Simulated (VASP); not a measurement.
A run of VASP 6.6.1 is set up as follows.

The input POSCAR:

```
Al
1.0
    2.8229229902      0.0000000000      0.0000000000
   -1.4114614951      2.4447230225      0.0000000000
    0.0000000000      0.0000000000     25.2196000000
Al
5
Direct
    0.8333333330      0.1666666670      0.3172130432
    0.1666666670      0.8333333330      0.4086065213
    0.5000000000      0.5000000000      0.5000000000
    0.8333333330      0.1666666670      0.5913934787
    0.1666666670      0.8333333330      0.6827869568
```

File INCAR.step1:

```
SYSTEM = Al
PREC = Accurate
ENCUT = 440
ISMEAR = -1
SIGMA = 0.05
LREAL = .False.
LASPH = .True.
NELM = 120
LDIPOL = .True.
IDIPOL = 3
DIPOL = 0.5 0.5 0.500
NBANDS = 16
GGA = PE
ALGO = Normal
EDIFF = 1E-5
LWAVE = .True.
LCHARG = .False.
GGA_COMPAT = .False.
NELMDL = -8
```

File INCAR.step2:

```
SYSTEM = Al
PREC = Accurate
ENCUT = 440
EDIFF = 1E-6
ISMEAR = -1
SIGMA = 0.05
LREAL = .False.
LASPH = .True.
NELM = 120
ALGO = Normal
ISIF = 2
LWAVE = .False.
LCHARG = .True.
LDIPOL = .True.
IDIPOL = 3
DIPOL = 0.5 0.5 0.500
METAGGA = R2SCAN
LMIXTAU = .True.
LELF = .True.
LVHAR = .True.
LVACPOTAV = .True.
NBANDS = 16
ISTART = 1
GGA_COMPAT = .False.
```

File KPOINTS:

```
Automatic mesh
0
Gamma
  13 13 1
  0 0 0
```

Potentials or basis: VASP PAW PBE potentials, release 64 (Al).

Launch:

```sh
$ cat potpaw_PBE.64/Al/POTCAR > POTCAR
$ cp INCAR.step1 INCAR
$ mpirun -np 1 vasp_std > vasp.out
$ cp INCAR.step2 INCAR
$ mpirun -np 1 vasp_std > vasp.out
```

Question: Predict the band gap on the k mesh.

Answer: Zero (an odd number of electrons rules out a gap without spin polarisation).

Question: Predict the largest force.

Answer: 0.096 eV/Å.

Forces on the atoms (eV/Å):
```
Al   0.000  0.000 -0.096
Al   0.000  0.000  0.068
Al   0.000  0.000  0.000
Al   0.000  0.000 -0.068
Al   0.000  0.000  0.096
```

Caveat: the PAW data sets were made with another functional, which shifts forces and pressure a little.

The r2SCAN single point behind this (5 atoms in its input) took 4.3 min of wall time on one MPI rank of Intel Xeon 8481C. The host was shared with other jobs, which can slow a run.
